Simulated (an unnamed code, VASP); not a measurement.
# BiCl3O in VASP and in the unnamed code

File INCAR:

```
SYSTEM = BiCl3O
  PREC = Accurate
  ENCUT = 600
  EDIFF = 1E-6
  ISMEAR = 0
  SIGMA = 0.1
  LREAL = .False.
  LASPH = .True.
  NELM = 80
  ALGO = Fast
  ISIF = 3
  LWAVE = .False.
  LCHARG = .False.
  GGA = PE
  IBRION = 2
  NSW = 90
  EDIFFG = -0.04
```

KPOINTS

```
Automatic mesh
0
Gamma
  4 4 4
  0 0 0
```

File POSCAR:

```
BiCl3O
1.0
    4.8387437900      0.0000000000      0.0000000000
    0.0000000000      4.8387437900      0.0000000000
    0.0000000000      0.0000000000      4.8387437900
Bi Cl O
1 3 1
Direct
    0.5000000000      0.5000000000      0.5000000000
    0.0000000000      0.5000000000      0.5000000000
    0.5000000000      0.0000000000      0.5000000000
    0.5000000000      0.5000000000      0.0000000000
    0.0000000000      0.0000000000      0.0000000000
```

Input for the unnamed code:

```yaml
crystal:
  lattice:
    - [4.83874379, 0.0, 0.0]
    - [0.0, 4.83874379, 0.0]
    - [0.0, 0.0, 4.83874379]
  atoms:
    - { symbol: Bi, position: [0.5, 0.5, 0.5] }
    - { symbol: Cl, position: [0.0, 0.5, 0.5] }
    - { symbol: Cl, position: [0.5, 0.0, 0.5] }
    - { symbol: Cl, position: [0.5, 0.5, 0.0] }
    - { symbol: O, position: [0.0, 0.0, 0.0] }
basis:
  ecutwfc: 420
kpoints:
  mp_grid: { grid: [4, 4, 4] }
hamiltonian:
  xc: pbe
scf:
  occupations: { method: gaussian, width: 0.1 }
  lower_state_search: "off"
output:
  forces: true
  stress: true
  eigenvalues: true
relax:
  adjacent_minimum: "off"
  f_tol: 0.04
  max_steps: 70
  cell: { stress_tol: 0.4 }
```

Change from the starting cell: species swapped into the CeBPd3 type (Pm-3m, No. 221).

Alike in both runs: task relaxation of cell and atoms; functional PBE; k mesh 4 × 4 × 4; occupations gaussian, width 0.1 eV; no spin polarisation.

|  | VASP | unnamed code |
| --- | --- | --- |
| version | VASP 6.6.1 | unnamed code |
| potentials or method | VASP PAW PBE potentials, release 64 (Bi_d, Cl, O) | scalar-relativistic, plane waves, PAW |
| plane-wave cutoff (eV) | 600 | 420 |
| valence electrons in the cell | 42 | 42 |

The unnamed code gave:

| Quantity | Value |
| --- | --- |
| gap on the k mesh at the Fermi level, each at its own relaxed structure (eV) | none |
| relaxed volume (Å³/atom) | 31.22 |
| relaxed length of the cell vector where the two differ most in proportion (Å) | 5.385 |

Q: What did VASP give for the same quantities?

A: gap on the k mesh at the Fermi level, each at its own relaxed structure (eV): none; relaxed volume (Å³/atom): 31.38; relaxed length of the cell vector where the two differ most in proportion (Å): 5.394.

A gap of «none» marks a metal or a gap that the smearing closes.

Spin-orbit coupling is off throughout. Noted on VASP's run: the volume moved by over 15 %.

Run times:

- unnamed code: 11 s of wall time on 1 thread of an Intel Xeon 6975P-C (Granite Rapids), started by `dft run input.yaml --threads 1 --pin off --max-ram 2048MiB --backend cpu --events-out ev --progress --plain --runs-dir out`.

Each time is that of a single run on a shared host, so it is rough. The unnamed code's time covers its whole relaxation, of 7 steps. The unnamed code was a development build.
